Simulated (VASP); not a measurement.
# Zn (Fd-3m) in VASP: notebook, part 3 of 3

VASP 6.6.1. The steps go on from the part before.

## (6) Electric field gradients, PBE (volume scaled by 1.05)

INCAR

```
SYSTEM = Zn
PREC = Accurate ; ENCUT = 520
EDIFF = 1E-8 ; ISMEAR = -1
SIGMA = 0.05 ; LREAL = .FALSE.
LASPH = .TRUE. ; NELM = 100
ALGO = Normal ; ISIF = 2
LWAVE = .FALSE. ; LCHARG = .FALSE.
GGA = PE ; LEFG = .TRUE.
NBANDS = 19
```

KPOINTS

```
regular mesh
0
G
  11 11 11
  0 0 0
```

POSCAR

```
Zn
1.0
    0.0000000000      2.9565946775      2.9565946775
    2.9565946775      0.0000000000      2.9565946775
    2.9565946775      2.9565946775      0.0000000000
Zn
2
Direct
    0.0000000000      0.0000000000      0.0000000000
    0.2500000000      0.2500000000      0.2500000000
```

Potentials or basis: VASP PAW PBE potentials, release 64 (Zn).

On the command line:

```
$ cat potpaw_PBE.64/Zn/POTCAR > POTCAR
$ mpirun -np 1 vasp_std > vasp.out
```

OUTCAR:

```text
SYSTEM = Zn
   PREC = Accurate
   ENCUT = 520
   EDIFF = 1E-8
   ISMEAR = -1
   LREAL = .FALSE.
   LASPH = .TRUE.
   NELM = 100
   ISIF = 2
   GGA = PE

 ion  position               nearest neighbor table
   1  0.000  0.000  0.000-   2 2.56   2 2.56   2 2.56   2 2.56
   2  0.250  0.250  0.250-   1 2.56   1 2.56   1 2.56   1 2.56

  LATTYP: Found a face centered cubic cell.
 ALAT       =     5.9131893550

  Lattice vectors:

 A1 = (   0.0000000000,   2.9565946775,   2.9565946775)
 A2 = (   2.9565946775,   0.0000000000,   2.9565946775)
 A3 = (   2.9565946775,   2.9565946775,   0.0000000000)

Analysis of symmetry for initial positions (statically):
=====================================================================
 Subroutine PRICEL returns:
 Original cell was already a primitive cell.

 Routine SETGRP: Setting up the symmetry group for a
 face centered cubic supercell.

 Subroutine GETGRP returns: Found 48 space group operations
 (whereof 24 operations were pure point group operations)
 out of a pool of 48 trial point group operations.

The static configuration has the point symmetry T_d .
 The point group associated with its full space group is O_h .

Analysis of symmetry for dynamics (positions and initial velocities):
=====================================================================
 Subroutine PRICEL returns:
 Original cell was already a primitive cell.

 Routine SETGRP: Setting up the symmetry group for a
 face centered cubic supercell.

 Subroutine GETGRP returns: Found 48 space group operations
 (whereof 24 operations were pure point group operations)
 out of a pool of 48 trial point group operations.

The dynamic configuration has the point symmetry T_d .
 The point group associated with its full space group is O_h .

 Subroutine INISYM returns: Found 48 space group operations
 (whereof 24 operations are pure point group operations),
 and found     1 'primitive' translations

----------------------------------------------------------------------------------------

                                     Primitive cell

  volume of cell :      51.6899

  direct lattice vectors                    reciprocal lattice vectors
     0.000000000  2.956594678  2.956594678    -0.169113475  0.169113475  0.169113475
     2.956594678  0.000000000  2.956594678     0.169113475 -0.169113475  0.169113475
     2.956594678  2.956594678  0.000000000     0.169113475  0.169113475 -0.169113475

  length of vectors
     4.181256291  4.181256291  4.181256291     0.292913131  0.292913131  0.292913131

  position of ions in fractional coordinates (direct lattice)
     0.000000000  0.000000000  0.000000000
     0.250000000  0.250000000  0.250000000

  ion indices of the primitive-cell ions
   primitive index   ion index
                 1           1
                 2           2

----------------------------------------------------------------------------------------

 KPOINTS: regular mesh

Automatic generation of k-mesh.
 Grid dimensions read from file:
 generate k-points for:   11   11   11

 Generating k-lattice:
[... 63 lines left out ...]
   LREAL  =      F    real-space projection
   EDIFFG = 0.1E-06   stopping-criterion for IOM
   NSW    =      0    number of steps for IOM
   IBRION =     -1    ionic relax: 0-MD 1-quasi-New 2-CG
   NFREE  =      0    steps in history (QN), initial steepest desc. (CG)
   ISIF   =      2    stress and relaxation
   ISYM   =      2    0-nonsym 1-usesym 2-fastsym
   POTIM  = 0.5000    time-step for ionic-motion
   TEBEG  =    0.0;   TEEND  =   0.0 temperature during run
   PSTRESS=    0.0 pullay stress
   NELECT =      24.0000    total number of electrons
   NUPDOWN=      -1.0000    fix difference up-down
   EMIN   =  10.00;   EMAX   =-10.00  energy-range for DOS
   EFERMI =   0.00;   METHOD = LEGACY
   ISMEAR =    -1;   SIGMA  =   0.05  broadening in eV -4-tet -1-fermi 0-gaus
   EFERMI_NEDOS =   21; number of points for ismear=-14 and -15
   IALGO  =     38    algorithm
   IMIX   =      4    mixing-type and parameters
     AMIX     =   0.40;   BMIX     =  1.00
     AMIX_MAG =   1.60;   BMIX_MAG =  1.00
  volume/ion in A,a.u.               =      25.84       174.41
  Fermi-wavevector in a.u.,A,eV,Ry     =   1.267681  2.395571 21.864782  1.607016
  Thomas-Fermi vector in A             =   2.400816
   LORBIT       =      0    0 simple, 1 ext, 2 COOP (PROOUT), +10 PAW based schemes
   GGA     = PE    functional components
   LHFCALC =     F    Hartree Fock is set to
   AEXX    =    0.0000 exact exchange contribution
   IVDW    =     0    specifies the selected vdW correction
   LEPSILON=     F    determine dielectric tensor
   LRPA    =     F    only Hartree local field effects (RPA)
 non-spin polarized calculation
  energy-cutoff  :      520.00
  volume of cell :       51.69
 maximum number of plane-waves:      1411
   NGX = 15   NGY = 15   NGZ = 15

 number of electron      23.9999977 magnetization

 Free energy of the ion-electron system (eV)
  ---------------------------------------------------
  ext. energy  EPLUGINS =         0.00000000
  ---------------------------------------------------
  free energy    TOTEN  =        -1.27742729 eV

  energy without entropy =       -1.26908528  energy(sigma->0) =       -1.27325629

 E-fermi :   0.1437     XC(G=0):  -8.7444

 val. band max:        0.1261096516   @ k =   0.2727   0.0000   0.0000
 cond. band min:       0.1533920941   @ k =  -0.3636   0.4545   0.1818
 fundamental gap:      0.0272824424
 Fermi energy:         0.1437319096

 k-point     1 :       0.0000    0.0000    0.0000
  band No.  band energies     occupation
      1      -7.3397      2.00000
      2      -7.3397      2.00000
      3      -7.3397      2.00000
      4      -7.3017      2.00000
      5      -7.3017      2.00000
      6      -7.2112      2.00000
[... 505 lines left out ...]
      6      -7.0266      2.00000
[... 11 lines left out ...]
     18       8.5554      0.00000
     19       9.8874      0.00000

 [... further k-points ...]
[... 5 lines left out ...]
  --------------------------------------------------------------------------------------
  -------------------------------------------------------------------------------------
  Total       -0.3238968     -0.3238968     -0.3238968      0.0000000      0.0000000     -0.0000000
  in kB      -10.0394942    -10.0394942    -10.0394942      0.0000000      0.0000000     -0.0000000
  external PRESSURE =     -10.0394942 kB  Pullay stress =       0.0000000 kB

 VOLUME and BASIS-vectors are now :
 -----------------------------------------------------------------------------
  energy-cutoff  :      520.00
  volume of cell :       51.69
      direct lattice vectors                 reciprocal lattice vectors
     0.000000000  2.956594678  2.956594678    -0.169113475  0.169113475  0.169113475
     2.956594678  0.000000000  2.956594678     0.169113475 -0.169113475  0.169113475
     2.956594678  2.956594678  0.000000000     0.169113475  0.169113475 -0.169113475

 POSITION                                       TOTAL-FORCE (eV/Angst)
 -----------------------------------------------------------------------------------
      0.00000      0.00000      0.00000        -0.000000     -0.000000      0.000000
      1.47830      1.47830      1.47830         0.000000      0.000000     -0.000000
 -----------------------------------------------------------------------------------
    total drift:                               -0.000000      0.000000      0.000000

  FREE ENERGIE OF THE ION-ELECTRON SYSTEM (eV)
  ---------------------------------------------------
  free  energy   TOTEN  =        -1.2774272943 eV

  energy  without entropy=       -1.2690852835  energy(sigma->0) =       -1.27325629

 Electric field gradients (V/A^2)
---------------------------------------------------------------------
 ion       V_xx      V_yy      V_zz      V_xy      V_xz      V_yz
---------------------------------------------------------------------
   1      -0.000     0.000    -0.000     0.005     0.005     0.005
   2      -0.000     0.000    -0.000     0.005     0.005     0.005
---------------------------------------------------------------------

 Electric field gradients after diagonalization (V/A^2)
 (convention: |V_zz| > |V_xx| > |V_yy|)
----------------------------------------------------------------------
 ion       V_xx      V_yy      V_zz     asymmetry (V_yy - V_xx)/ V_zz
----------------------------------------------------------------------
   1      -0.005    -0.005     0.010       0.000
   2      -0.005    -0.005     0.010       0.000
----------------------------------------------------------------------

           NMR quadrupolar parameters

 Cq : quadrupolar parameter    Cq=e*Q*V_zz/h
 eta: asymmetry parameters     (V_yy - V_xx)/ V_zz
 Q  : nuclear electric quadrupole moment in mb (millibarn)
----------------------------------------------------------------------
 ion       Cq(MHz)       eta       Q (mb)
----------------------------------------------------------------------
   1       0.000       0.000       1.000
   2       0.000       0.000       1.000
----------------------------------------------------------------------
```

It took 41 s on 1 thread of Intel Xeon Platinum 8488C (Sapphire Rapids), shared host; peak memory 0.19 GiB.

Results:

| Quantity | Value |
| --- | --- |
| Free energy | -1.2774 eV |
| Pressure | -1.0 GPa |
| Band gap on the k mesh | zero (band 12 reaches 5.10 eV, above the bottom of band 13 at -0.45 eV) |

Levels at points of the mesh, in eV from the Fermi level:
| k point | band 8 | band 9 | band 10 | band 11 | band 12 | band 13 | band 14 | band 15 | band 16 | band 17 |
| --- | --- | --- | --- | --- | --- | --- | --- | --- | --- | --- |
| (0.00, 0.00, 0.00) | -6.94 | -6.94 | -6.77 | -6.77 | 4.95 | 4.95 | 4.95 | 6.44 | 6.44 | 6.44 |

Caveat: without QUAD_EFG the Cq values of the log hold for a quadrupole moment of 1 mb, not for the nuclei.

## (7) Summary

| cell | gap on the mesh (eV) | pressure (GPa) |
| --- | --- | --- |
| a = 4.044 Å, angles 60.0°, 2 atoms | none | 1.8 |
| a = 4.079 Å, angles 60.0°, 2 atoms | none | 0.9 |
| a = 4.114 Å, angles 60.0°, 2 atoms | none | 0.2 |
| a = 4.148 Å, angles 60.0°, 2 atoms | none | -0.5 |
| a = 4.181 Å, angles 60.0°, 2 atoms | none | -1.0 |

Alike in all rows: task electric field gradients; level PBE; potentials or basis VASP PAW PBE potentials, release 64 (Zn); no spin polarisation; k mesh 11 × 11 × 11; cutoff (eV) 520; smearing fermi-dirac 0.05 eV.

Total energies depend on the potentials used, so only differences within one code and one set of settings carry meaning.
